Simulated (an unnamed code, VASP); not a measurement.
**CaSe in VASP and in the unnamed code**

The input INCAR:

```
SYSTEM = CaSe
PREC = Accurate ; ENCUT = 520
EDIFF = 1E-6 ; ISMEAR = 0
SIGMA = 0.05 ; LREAL = .FALSE.
LASPH = .TRUE. ; NELM = 80
ALGO = Normal ; ISIF = 2
LWAVE = .FALSE. ; LCHARG = .TRUE.
GGA = CA ; LELF = .TRUE.
LVHAR = .TRUE. ; NBANDS = 15
```

File KPOINTS:

```
regular mesh
0
G
  10 10 10
  0 0 0
```

Contents of POSCAR:

```
CaSe
1.0
    0.0000000000      2.6336291868      3.7239516702
    2.6336291868      0.0000000000      3.7239516702
    2.6336291868      2.6336291868      0.0000000000
Ca Se
1 1
Direct
    0.0000000000      0.0000000000      0.0000000000
    0.5000000000      0.5000000000      0.5000000000
```

Input for the unnamed code:

```yaml
crystal:
  lattice:
    - [0.0, 2.6336291868, 3.7239516702]
    - [2.6336291868, 0.0, 3.7239516702]
    - [2.6336291868, 2.6336291868, 0.0]
  atoms:
    - { symbol: Ca, position: [0.0, 0.0, 0.0] }
    - { symbol: Se, position: [0.5, 0.5, 0.5] }
basis:
  ecutwfc: 420
kpoints:
  mp_grid: { grid: [10, 10, 10] }
hamiltonian:
  xc: lda
scf:
  occupations: { method: gaussian, width: 0.05 }
output:
  forces: true
  stress: true
  eigenvalues: true
```

Alike in both runs: task single point; functional LDA; k mesh 10 × 10 × 10; occupations gaussian, width 0.05 eV; no spin polarisation.

|  | VASP | unnamed code |
| --- | --- | --- |
| version | VASP 6.6.1 | unnamed code |
| potentials or method | VASP PAW LDA potentials, release 64 (Ca_sv, Se) | scalar-relativistic, plane waves, PAW |
| plane-wave cutoff (eV) | 520 | 420 |
| valence electrons in the cell | 16 | 26 |

```csv
,VASP,unnamed code,unnamed code less VASP
gap on the k mesh at the Fermi level (eV),1.40,1.41,+0.018
least direct gap on the mesh (eV),1.40,1.41,+0.018
pressure (GPa),9.5,9.1,-0.39
"traceless stress, the component that is largest in VASP (GPa)",-15.95,-15.55,+0.401
```

LDA's correlation is that of Perdew and Zunger in VASP and of Perdew and Wang (1992) in the unnamed code. VASP's potentials hold 16 valence electrons a cell and the unnamed code's 26, so a difference there can come from the potentials and not from the codes.

Cost of the runs:

- unnamed code: 2.3 s of wall time on 1 thread (processor not recorded), started by `dft run input.yaml --threads 1 --pin off --max-ram 1228MiB --backend cpu --events-out ev --progress --plain --runs-dir out`.

Each time is that of a single run on a host shared with other jobs, which can slow it. A run may also have computed things that aren't shown. The unnamed code was a development build. These times show the scale of the cost.
